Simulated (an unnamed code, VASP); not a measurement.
**One calculation of Na3Al, two programs**

File INCAR:

```
SYSTEM = Na3Al
  PREC = Accurate
  ENCUT = 520
  EDIFF = 1E-7
  ISMEAR = -1
  SIGMA = 0.05
  LREAL = .False.
  LASPH = .True.
  NELM = 60
  ALGO = Fast
  ISIF = 2
  LWAVE = .False.
  LCHARG = .True.
  GGA = PE
  LELF = .True.
  LVHAR = .True.
  NBANDS = 20
```

File KPOINTS:

```
Automatic mesh
0
Gamma
  6 6 6
  0 0 0
```

The input POSCAR:

```
Na3Al
1.0
    0.0000000000      3.8330040000      3.8330040000
    3.8330040000      0.0000000000      3.8330040000
    3.8330040000      3.8330040000      0.0000000000
Al Na
1 3
Direct
    0.0002820000     -0.0024460000     -0.0067520000
    0.5210860000      0.4816040000      0.5008330000
    0.7436490000      0.7519860000      0.7477850000
    0.2635610000      0.2492930000      0.2522080000
```

Contents of input.yaml:

```yaml
crystal:
  lattice:
    - [0.0, 3.833004, 3.833004]
    - [3.833004, 0.0, 3.833004]
    - [3.833004, 3.833004, 0.0]
  atoms:
    - { symbol: Al, position: [0.000282, -0.002446, -0.006752] }
    - { symbol: Na, position: [0.521086, 0.481604, 0.500833] }
    - { symbol: Na, position: [0.743649, 0.751986, 0.747785] }
    - { symbol: Na, position: [0.263561, 0.249293, 0.252208] }
hamiltonian:
  xc: pbe
  pseudopotentials: { kind: paw }
kpoints:
  mp_grid: { grid: [6, 6, 6] }
scf:
  occupations: { method: fermi_dirac, width: 0.05 }
output:
  forces: true
  stress: true
  eigenvalues: true
```

Change from the starting cell: atoms moved at random, drawn with an rms of 0.05 Å.

Alike in both runs: task single point; functional PBE; k mesh 6 × 6 × 6; occupations fermi-dirac, width 0.05 eV; no spin polarisation.

|  | VASP | unnamed code |
| --- | --- | --- |
| version | VASP 6.6.1 | unnamed code |
| potentials or method | VASP PAW PBE potentials, release 64 (Al, Na_pv) | unnamed-code PAW |
| plane-wave cutoff (eV) | 520 | 420 |
| valence electrons in the cell | 24 | 30 |

|  | VASP | unnamed code | unnamed code less VASP |
| --- | --- | --- | --- |
| gap on the k mesh at the Fermi level (eV) | none | none | - |
| pressure (GPa) | 0.2 | 0.2 | 0.00 |
| rms of the force components (eV/Å) | 0.056 | 0.056 | -0.0001 |

Atom by atom the forces differ by 0.000 eV/Å (rms over components). A gap of «none» marks a metal or a gap that the smearing closes. VASP's potentials hold 24 valence electrons a cell and the unnamed code's 30, so a difference there can come from the potentials and not from the codes.

Time and hardware:

- unnamed code: 21 s of wall time on 2 threads of an AMD EPYC 7571, started by `dft run input.yaml --threads 2 --pin off --max-ram 5120MiB --backend cpu --events-out ev --progress --plain --runs-dir out`.

Each run was timed once on a host shared with other jobs, which can slow it. A run may also have computed things that aren't shown. The unnamed code was a development build. These times show the scale of the cost.
